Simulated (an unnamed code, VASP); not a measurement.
Si in VASP and in the unnamed code

The input INCAR:

```
PREC = Accurate
ENCUT = 520
EDIFF = 1E-6
ISMEAR = 0
SIGMA = 0.05
LREAL = F
LASPH = T
NELM = 100
ALGO = Normal
ISIF = 2
LWAVE = F
LCHARG = T
GGA = CA
LELF = T
LVHAR = T
NBANDS = 16
```

KPOINTS

```
regular mesh
0
Gamma
  10 10 6
```

Contents of POSCAR:

```
Si
1.0
    0.0000000000     -2.7007989451     -2.7007989451
    0.0000000000      2.7007989451     -2.7007989451
    5.6538525117      0.0000000000      0.0000000000
Si
4
Direct
    0.5000000000      0.5000000000      0.0000000000
    0.0000000000      0.0000000000      0.5000000000
    0.0000000000      0.5000000000      0.2500000000
    0.5000000000      0.0000000000      0.7500000000
```

Input for the unnamed code:

```yaml
crystal:
  lattice:
    - [0.0, -2.7007989451, -2.7007989451]
    - [0.0, 2.7007989451, -2.7007989451]
    - [5.6538525117, 0.0, 0.0]
  atoms:
    - { symbol: Si, position: [0.5, 0.5, 0.0] }
    - { symbol: Si, position: [0.0, 0.0, 0.5] }
    - { symbol: Si, position: [0.0, 0.5, 0.25] }
    - { symbol: Si, position: [0.5, 0.0, 0.75] }
basis:
  ecutwfc: 420
kpoints:
  mp_grid: { grid: [10, 10, 6] }
hamiltonian:
  xc: lda
  pseudopotentials: { kind: paw, paw: { folder: soft_1 } }
scf:
  occupations: { method: gaussian, width: 0.05 }
output:
  forces: true
  stress: true
  eigenvalues: true
```

Change from the starting cell: mode 6 frozen in at +0.000 Å, normal strain along x +0.0467.

Alike in both runs: task single point; functional LDA; k mesh 10 × 10 × 6; occupations gaussian, width 0.05 eV; no spin polarisation.

```csv
,VASP,unnamed code
version,VASP 6.6.1,unnamed code
potentials or method,"VASP PAW LDA potentials, release 64 (Si), cutoff 520 eV","scalar-relativistic, plane waves, PAW"
valence electrons in the cell,16,16
```

The unnamed code gave:

* gap on the k mesh at the Fermi level (eV): 0.29
* least direct gap on the mesh (eV): 0.79
* pressure (GPa): -4.0
* traceless stress, the component that is largest in VASP (GPa): -3.15

**Question.** What did VASP give for the same quantities?

**Answer.** gap on the k mesh at the Fermi level (eV): 0.28; least direct gap on the mesh (eV): 0.79; pressure (GPa): -4.0; traceless stress, the component that is largest in VASP (GPa): -3.15.

LDA's correlation is that of Perdew and Zunger in VASP and of Perdew and Wang (1992) in the unnamed code.

How long it took:

|  | VASP | unnamed code |
| --- | --- | --- |
| wall time | not given | 9.6 s |
| run on | 1 core | 1 thread |
| processor | AMD EPYC 9R45 (Zen 5) | Arm Neoverse N1 |
| launch command | `mpirun -np 1 vasp_std > vasp.out` | `dft run input.yaml --threads 1 --pin off --max-ram 2048MiB --backend cpu --events-out ev --progress --plain --runs-dir out` |

Each time is that of a single run on a host shared with other jobs, which can slow it. A time includes anything else that the run computed. The unnamed code was a development build. These times show the scale of the cost.
